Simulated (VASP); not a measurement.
A run of VASP 6.6.1:

The input INCAR:

```
SYSTEM = CsCaH3
  PREC = Accurate
  ENCUT = 500
  EDIFF = 1E-6
  ISMEAR = 0
  SIGMA = 0.01
  LREAL = .FALSE.
  LASPH = .TRUE.
  NELM = 120
  ALGO = Normal
  ISIF = 2
  LWAVE = .FALSE.
  LCHARG = .FALSE.
  GGA = CA
  NBANDS = 19
  GGA_COMPAT = .FALSE.
```

The input KPOINTS:

```
Automatic mesh
0
G
  4 4 4
  0 0 0
```

POSCAR

```
CsCaH3
1.0
    4.6619033932      0.0000000000      0.0000000000
    0.0000000000      4.6619033932      0.0000000000
    0.0000000000      0.0000000000      4.6619033932
Cs Ca H
1 1 3
Direct
    0.0000000000      0.0000000000      0.0000000000
    0.5000000000      0.5000000000      0.5000000000
    0.5000000000      0.0000000000      0.5000000000
    0.0000000000      0.5000000000      0.5000000000
    0.5000000000      0.5000000000      0.0000000000
```

Potentials or basis: VASP PAW LDA potentials, release 64 (Cs_sv, Ca_sv, H).

Run with:

```console
$ cat potpaw_LDA.64/Cs_sv/POTCAR potpaw_LDA.64/Ca_sv/POTCAR potpaw_LDA.64/H/POTCAR > POTCAR
$ mpirun -np 1 vasp_std > vasp.out
```

Hardware: 1 thread of Intel Xeon 8259CL (shared host).

Problem. How long does it take, and how much memory?

Solution. Wall time 28 s on 1 thread of Intel Xeon 8259CL, with other jobs on the host, peak memory 0.18 GiB. Counts: scf iterations 14, k points 10.
